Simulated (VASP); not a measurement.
# Ti (P6_3/mmc) in VASP: a series of runs

Ti is run at these levels: PBEsol; tasks: single point.

Everything below comes from runs of VASP 6.6.1. Logs are shortened: lines on timing, memory, paths and dates and some standing lists are left out, and cuts for length are marked.

### Step 1. The cell of the first run

It takes space group P6_3/mmc (No. 194, hexagonal). Conventional cell: a = 2.950 Å, b = 2.950 Å, c = 4.680 Å, α = 90.00°, β = 90.00°, γ = 120.00°. Ti (site symmetry -6m2) has 12 Ti at 2.89 to 2.95 Å within 3.8 Å.

### Step 2. Single point, PBEsol

INCAR

```
  ALGO = Normal
  EDIFF = 1E-6
  ENCUT = 500
  GGA = PS
  GGA_COMPAT = F
  ISIF = 2
  ISMEAR = -1
  LASPH = T
  LCHARG = F
  LREAL = F
  LWAVE = F
  NBANDS = 19
  NELM = 120
  PREC = Accurate
  SIGMA = 0.05
```

KPOINTS

```
k-points
0
Gamma
  13 13 7
```

POSCAR

```
Ti
1.0
    2.9500000000      0.0000000000      0.0000000000
   -1.4750000000      2.5547749412      0.0000000000
    0.0000000000      0.0000000000      4.6800000000
Ti
2
Direct
    0.3333333333      0.6666666667      0.2500000000
    0.6666666667      0.3333333333      0.7500000000
```

Potentials or basis: VASP PAW PBE potentials, release 64 (Ti_sv).

On the command line:

```sh
cat potpaw_PBE.64/Ti_sv/POTCAR > POTCAR
mpirun -np 1 vasp_std > vasp.out
```

OUTCAR:

```text
EDIFF = 1E-6
   ENCUT = 500
   GGA = PS
   ISIF = 2
   ISMEAR = -1
   LASPH = T
   LREAL = F
   NELM = 120
   PREC = Accurate

 ion  position               nearest neighbor table
   1  0.333  0.667  0.250-   2 2.89   2 2.89   2 2.89   2 2.89   2 2.89   2 2.89
   2  0.667  0.333  0.750-   1 2.89   1 2.89   1 2.89   1 2.89   1 2.89   1 2.89

  LATTYP: Found a hexagonal cell.
 ALAT       =     2.9500000000
 C/A-ratio  =     1.5864406780

  Lattice vectors:

 A1 = (   2.9500000000,   0.0000000000,   0.0000000000)
 A2 = (  -1.4750000000,   2.5547749412,   0.0000000000)
 A3 = (   0.0000000000,   0.0000000000,   4.6800000000)

Analysis of symmetry for initial positions (statically):
=====================================================================
 Subroutine PRICEL returns:
 Original cell was already a primitive cell.

 Routine SETGRP: Setting up the symmetry group for a
 hexagonal supercell.

 Subroutine GETGRP returns: Found 24 space group operations
 (whereof 12 operations were pure point group operations)
 out of a pool of 24 trial point group operations.

The static configuration has the point symmetry D_3d.
 The point group associated with its full space group is D_6h.

Analysis of symmetry for dynamics (positions and initial velocities):
=====================================================================
 Subroutine PRICEL returns:
 Original cell was already a primitive cell.

 Routine SETGRP: Setting up the symmetry group for a
 hexagonal supercell.

 Subroutine GETGRP returns: Found 24 space group operations
 (whereof 12 operations were pure point group operations)
 out of a pool of 24 trial point group operations.

The dynamic configuration has the point symmetry D_3d.
 The point group associated with its full space group is D_6h.

 Subroutine INISYM returns: Found 24 space group operations
 (whereof 12 operations are pure point group operations),
 and found     1 'primitive' translations

----------------------------------------------------------------------------------------

                                     Primitive cell

  volume of cell :      35.2712

  direct lattice vectors                    reciprocal lattice vectors
     2.950000000  0.000000000  0.000000000     0.338983051  0.195711956  0.000000000
    -1.475000000  2.554774941  0.000000000     0.000000000  0.391423911  0.000000000
     0.000000000  0.000000000  4.680000000     0.000000000  0.000000000  0.213675214

  length of vectors
     2.950000000  2.950000000  4.680000000     0.391423911  0.391423911  0.213675214

  position of ions in fractional coordinates (direct lattice)
     0.333333333  0.666666667  0.250000000
     0.666666667  0.333333333  0.750000000

  ion indices of the primitive-cell ions
   primitive index   ion index
                 1           1
                 2           2

----------------------------------------------------------------------------------------

 KPOINTS: k-points

Automatic generation of k-mesh.
 Grid dimensions read from file:
 generate k-points for:   13   13    7

 Generating k-lattice:

  Cartesian coordinates                     Fractional coordinates (reciprocal lattice)
     0.026075619  0.015054766  0.000000000     0.076923077 -0.000000000  0.000000000
     0.000000000  0.030109532  0.000000000     0.000000000  0.076923077  0.000000000
     0.000000000  0.000000000  0.030525031     0.000000000  0.000000000  0.142857143

  Length of vectors
     0.030109532  0.030109532  0.030525031

  Shift w.r.t. Gamma in fractional coordinates (k-lattice)
     0.000000000  0.000000000  0.000000000

 Subroutine IBZKPT returns following result:
 ===========================================

 Found     84 irreducible k-points:

 Following reciprocal coordinates:
            Coordinates               Weight
  0.000000  0.000000  0.000000      1.000000
  0.076923  0.000000  0.000000      6.000000
  0.153846  0.000000  0.000000      6.000000
  0.230769  0.000000  0.000000      6.000000
  0.307692  0.000000  0.000000      6.000000
  0.384615 -0.000000  0.000000      6.000000
[... 16 lines left out ...]
  0.076923  0.000000  0.142857     12.000000
  0.153846  0.000000  0.142857     12.000000
 [... further k-points ...]
   k-points           NKPTS =     84   k-points in BZ     NKDIM =     84   number of bands    NBANDS=     19
   number of dos      NEDOS =    301   number of ions     NIONS =      2
   total plane-waves  NPLWV =  20736
   dimension x,y,z NGX =    24 NGY =   24 NGZ =   36
   dimension x,y,z NGXF=    48 NGYF=   48 NGZF=   72
   ions per type =               2
   NGX,Y,Z   is equivalent  to a cutoff of  13.53, 13.53, 12.79 a.u.
   NGXF,Y,Z  is equivalent  to a cutoff of  27.05, 27.05, 25.58 a.u.
 SYSTEM =  unknown system
   PREC   = accura    normal or accurate (medium, high low for compatibility)
   ISTART =      0    job   : 0-new  1-cont  2-samecut
   ICHARG =      2    charge: 1-file 2-atom 10-const
   ISPIN  =      1    spin polarized calculation?
   LNONCOLLINEAR =      F non collinear calculations
   LSORBIT =      F    spin-orbit coupling
   LASPH  =      T    aspherical Exc in radial PAW
   ENCUT  =  500.0 eV  36.75 Ry    6.06 a.u.   5.38  5.38  8.53*2*pi/ulx,y,z
   NELM   =    120;   NELMIN=  2; NELMDL= -5     # of ELM steps
   EDIFF  = 0.1E-05   stopping-criterion for ELM
   LREAL  =      F    real-space projection
   EDIFFG = 0.1E-04   stopping-criterion for IOM
   NSW    =      0    number of steps for IOM
   IBRION =     -1    ionic relax: 0-MD 1-quasi-New 2-CG
   NFREE  =      0    steps in history (QN), initial steepest desc. (CG)
   ISIF   =      2    stress and relaxation
   ISYM   =      2    0-nonsym 1-usesym 2-fastsym
   POTIM  = 0.5000    time-step for ionic-motion
   TEBEG  =    0.0;   TEEND  =   0.0 temperature during run
   PSTRESS=    0.0 pullay stress
   NELECT =      24.0000    total number of electrons
   NUPDOWN=      -1.0000    fix difference up-down
   EMIN   =  10.00;   EMAX   =-10.00  energy-range for DOS
   EFERMI =   0.00;   METHOD = LEGACY
   ISMEAR =    -1;   SIGMA  =   0.05  broadening in eV -4-tet -1-fermi 0-gaus
   EFERMI_NEDOS =   21; number of points for ismear=-14 and -15
   IALGO  =     38    algorithm
   IMIX   =      4    mixing-type and parameters
     AMIX     =   0.40;   BMIX     =  1.00
     AMIX_MAG =   1.60;   BMIX_MAG =  1.00
  volume/ion in A,a.u.               =      17.64       119.01
  Fermi-wavevector in a.u.,A,eV,Ry     =   1.439920  2.721055 28.209912  2.073370
  Thomas-Fermi vector in A             =   2.558722
   LORBIT       =      0    0 simple, 1 ext, 2 COOP (PROOUT), +10 PAW based schemes
   GGA     = PS    functional components
   LHFCALC =     F    Hartree Fock is set to
   AEXX    =    0.0000 exact exchange contribution
   IVDW    =     0    specifies the selected vdW correction
   LEPSILON=     F    determine dielectric tensor
   LRPA    =     F    only Hartree local field effects (RPA)
 non-spin polarized calculation
  energy-cutoff  :      500.00
  volume of cell :       35.27
 maximum number of plane-waves:       929
 NGX is ok and might be reduce to    24

 number of electron      24.0000002 magnetization

 Free energy of the ion-electron system (eV)
  ---------------------------------------------------
  ext. energy  EPLUGINS =         0.00000000
  ---------------------------------------------------
  free energy    TOTEN  =       -16.65020584 eV

  energy without entropy =      -16.63166106  energy(sigma->0) =      -16.64093345

 E-fermi :   8.0524     XC(G=0): -11.5623

 val. band max:        8.0448425701   @ k =   0.3077   0.2308   0.4286
 cond. band min:       8.0611724714   @ k =   0.0769   0.0769   0.4286
 fundamental gap:      0.0163299013
 Fermi energy:         8.0523884781

 k-point     1 :       0.0000    0.0000    0.0000
  band No.  band energies     occupation
      1     -48.6047      2.00000
      2     -48.4743      2.00000
      3     -25.2797      2.00000
      4     -24.6566      2.00000
      5     -24.6566      2.00000
      6     -24.5978      2.00000
[... 11 lines left out ...]
     18       9.6461      0.00000
     19      11.1482      0.00000

 k-point     2 :       0.0769    0.0000    0.0000
  band No.  band energies     occupation
      1     -48.5990      2.00000
      2     -48.4720      2.00000
      3     -25.2672      2.00000
      4     -24.6823      2.00000
      5     -24.6652      2.00000
      6     -24.6031      2.00000
[... 11 lines left out ...]
     18       9.5558      0.00000
     19      11.1961      0.00000

 k-point     3 :       0.1538    0.0000    0.0000
  band No.  band energies     occupation
      1     -48.5833      2.00000
      2     -48.4661      2.00000
      3     -25.2311      2.00000
      4     -24.7540      2.00000
      5     -24.6883      2.00000
      6     -24.6597      2.00000
[... 11 lines left out ...]
     18       9.6986      0.00000
     19      11.3011      0.00000

 k-point     4 :       0.2308    0.0000    0.0000
  band No.  band energies     occupation
      1     -48.5602      2.00000
      2     -48.4585      2.00000
      3     -25.1761      2.00000
      4     -24.8561      2.00000
      5     -24.7596      2.00000
      6     -24.7198      2.00000
[... 11 lines left out ...]
     18      10.1427      0.00000
     19      11.4059      0.00000

 k-point     5 :       0.3077    0.0000    0.0000
  band No.  band energies     occupation
      1     -48.5340      2.00000
      2     -48.4520      2.00000
      3     -25.1092      2.00000
      4     -24.9653      2.00000
      5     -24.8621      2.00000
      6     -24.7520      2.00000
[... 11 lines left out ...]
     18      10.6639      0.00000
     19      11.4838      0.00000
[... 334 lines left out ...]
      2     -48.4566      2.00000
      3     -25.0311      2.00000
      4     -24.9378      2.00000
      5     -24.9029      2.00000
      6     -24.9002      2.00000
[... 11 lines left out ...]
     18      11.2885      0.00000
     19      13.4533      0.00000

 k-point    22 :       0.0000    0.0000    0.1429
  band No.  band energies     occupation
      1     -48.5983      2.00000
      2     -48.4808      2.00000
      3     -25.2472      2.00000
      4     -24.6518      2.00000
      5     -24.6518      2.00000
      6     -24.6329      2.00000
[... 11 lines left out ...]
     18       9.8283      0.00000
     19      11.1559      0.00000

 k-point    23 :       0.0769    0.0000    0.1429
  band No.  band energies     occupation
      1     -48.5929      2.00000
      2     -48.4784      2.00000
      3     -25.2362      2.00000
      4     -24.6769      2.00000
      5     -24.6602      2.00000
      6     -24.6456      2.00000
[... 11 lines left out ...]
     18       9.7855      0.00000
     19      11.1947      0.00000

 k-point    24 :       0.1538    0.0000    0.1429
  band No.  band energies     occupation
      1     -48.5776      2.00000
      2     -48.4720      2.00000
      3     -25.2053      2.00000
      4     -24.7468      2.00000
      5     -24.6979      2.00000
      6     -24.6827      2.00000
[... 11 lines left out ...]
     18       9.8047      0.00000
     19      11.2788      0.00000

 [... further k-points ...]

------------------------ aborting loop because EDIFF is reached ----------------------------------------

  FORCE on cell =-STRESS in cart. coord.  units (eV):
  Direction    XX          YY          ZZ          XY          YZ          ZX
  --------------------------------------------------------------------------------------
  -------------------------------------------------------------------------------------
  Total       -1.2847674     -1.2847674     -1.3661235      0.0000000      0.0000000      0.0000000
  in kB      -58.3599030    -58.3599030    -62.0554620      0.0000000      0.0000000      0.0000000
  external PRESSURE =     -59.5917560 kB  Pullay stress =       0.0000000 kB

 VOLUME and BASIS-vectors are now :
 -----------------------------------------------------------------------------
  energy-cutoff  :      500.00
  volume of cell :       35.27
      direct lattice vectors                 reciprocal lattice vectors
     2.950000000  0.000000000  0.000000000     0.338983051  0.195711956  0.000000000
    -1.475000000  2.554774941  0.000000000     0.000000000  0.391423911  0.000000000
     0.000000000  0.000000000  4.680000000     0.000000000  0.000000000  0.213675214

 POSITION                                       TOTAL-FORCE (eV/Angst)
 -----------------------------------------------------------------------------------
     -0.00000      1.70318      1.17000        -0.000000      0.000000      0.000000
      1.47500      0.85159      3.51000         0.000000     -0.000000      0.000000
 -----------------------------------------------------------------------------------
    total drift:                               -0.000000      0.000000     -0.000000

  FREE ENERGIE OF THE ION-ELECTRON SYSTEM (eV)
  ---------------------------------------------------
  free  energy   TOTEN  =       -16.6502058435 eV

  energy  without entropy=      -16.6316610609  energy(sigma->0) =      -16.64093345
```

Wall time 27 s (1 thread of Intel Xeon (Emerald Rapids), shared host); peak memory 0.18 GiB.

Results:

```yaml
Free_energy: -16.6502 eV
Pressure: -6.0 GPa
Band_gap_on_the_k_mesh: zero (bands 12 and 13 overlap by 1.09 eV)
```

Caveat: the cell stands under tension; the PAW data sets were made with another functional, which shifts forces and pressure a little.

### Step 3. Single point, PBEsol

This run uses another cell than the first one, of 16.72 Å³/atom.

INCAR

```
PREC = Accurate ; ENCUT = 500
EDIFF = 1E-6 ; ISMEAR = -1
SIGMA = 0.05 ; LREAL = F
LASPH = T ; NELM = 120
ALGO = Normal ; ISIF = 2
LWAVE = F ; LCHARG = F
GGA = PS ; NBANDS = 19
GGA_COMPAT = F
```

KPOINTS

```
regular mesh
0
Gamma
  13 13 7
```

POSCAR

```
Ti
1.0
    2.8989746234      0.0000000000      0.0000000000
   -1.4494873117      2.5105856688      0.0000000000
    0.0000000000      0.0000000000      4.5955108474
Ti
2
Direct
    0.3333333333      0.6666666667      0.2500000000
    0.6666666667      0.3333333333      0.7500000000
```

Potentials or basis: VASP PAW PBE potentials, release 64 (Ti_sv).

On the command line:

```sh
cat potpaw_PBE.64/Ti_sv/POTCAR > POTCAR
mpirun -np 1 vasp_std > vasp.out
```

It took 53 s on 1 thread of Intel Xeon 8481C, shared host; peak memory 0.18 GiB.

Results (log left out):

```yaml
Free_energy: -16.6862 eV
Pressure: -0.3 GPa
Band_gap_on_the_k_mesh: zero (bands 12 and 13 overlap by 1.14 eV)
```

Levels at points of the mesh, in eV from the Fermi level:
| k point | band 8 | band 9 | band 10 | band 11 | band 12 | band 13 | band 14 | band 15 | band 16 | band 17 |
| --- | --- | --- | --- | --- | --- | --- | --- | --- | --- | --- |
| (0.00, 0.00, 0.00) | -32.46 | -6.31 | -2.80 | 0.79 | 0.79 | 0.87 | 0.91 | 1.31 | 1.31 | 1.68 |

Caveat: the PAW data sets were made with another functional, which shifts forces and pressure a little.
